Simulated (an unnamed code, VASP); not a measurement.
**One calculation of CaSn2, two programs**

```
Ca Sn
1.0
     0.00000    3.64806    3.64806
     3.64806    0.00000    3.64806
     3.64806    3.64806    0.00000
Ca Sn
1 2
Direct
  0.00000 0.00000 0.00000
  0.25000 0.25000 0.25000
  0.75000 0.75000 0.75000
```

Alike in both runs: functional PBE; k mesh 12 × 12 × 12; occupations gaussian, width 0.1 eV; no spin polarisation.

The unnamed code relaxed the structure, and its values are those at the end. VASP's run is a single point on that final structure, the one shown.

```csv
,VASP,unnamed code
version,VASP 6.6.1,unnamed code
potentials or method,"VASP PAW PBE potentials, release 64 (Ca_sv, Sn_d)","scalar-relativistic, plane waves, PAW"
plane-wave cutoff (eV),520,420
valence electrons in the cell,38,38
```

|  | VASP | unnamed code | unnamed code less VASP |
| --- | --- | --- | --- |
| gap on the k mesh at the Fermi level (eV) | none | none | - |
| pressure (GPa) | 0.0 | 0.0 | -0.02 |

A gap of «none» marks a metal or a gap that the smearing closes.

How long it took:

|  | unnamed code | VASP |
| --- | --- | --- |
| wall time | 30 s | not given |
| run on | 1 thread | 1 core |
| processor | Arm Neoverse V2 | Intel Xeon Platinum 8488C (Sapphire Rapids) |
| launch command | `dft run input.yaml --threads 1 --pin off --max-ram 2560MiB --backend cpu --events-out ev --progress --plain --runs-dir out` | `mpirun -np 1 vasp_std > vasp.out` |

Each time is that of a single run on a shared host, so it is rough. The unnamed code's time covers its whole relaxation, of 3 steps. The unnamed code was a development build.
